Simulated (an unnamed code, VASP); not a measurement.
# Two plane-wave programs on SrOs

```
Sr Os
1.0
     2.99567    0.00000    0.00000
     0.00000    2.99567    0.00000
     0.00000    0.00000    4.81298
Sr Os
1 1
Direct
  0.50000 0.50000 0.50000
  0.00000 0.00000 0.00000
```

Alike in both runs: functional PBE; k mesh 16 × 16 × 14; occupations gaussian, width 0.1 eV; no spin polarisation.

The unnamed code relaxed the structure, and its values are those at the end. VASP's run is a single point on that final structure, the one shown.

|  | VASP | unnamed code |
| --- | --- | --- |
| version | VASP 6.6.1 | unnamed code |
| potentials or method | VASP PAW PBE potentials, release 64 (Sr_sv, Os) | scalar-relativistic, plane waves, PAW |
| plane-wave cutoff (eV) | 520 | 420 |
| valence electrons in the cell | 18 | 26 |

```csv
,VASP,unnamed code,unnamed code less VASP
gap on the k mesh at the Fermi level (eV),none,none,-
pressure (GPa),0.4,0.0,-0.40
```

A gap of «none» marks a metal or a gap that the smearing closes. VASP's potentials hold 18 valence electrons a cell and the unnamed code's 26, so a difference there can come from the potentials and not from the codes.

Spin-orbit coupling is off throughout.

Run times:

- unnamed code: 126 s of wall time on 1 thread of an Arm Neoverse V2, started by `dft run input.yaml --threads 1 --pin off --max-ram 2560MiB --backend cpu --events-out ev --progress --plain --runs-dir out`.

Each time is that of a single run on a host shared with other jobs, which can slow it. The unnamed code's time covers its whole relaxation, of 9 steps. The unnamed code was a development build. These times show the scale of the cost.
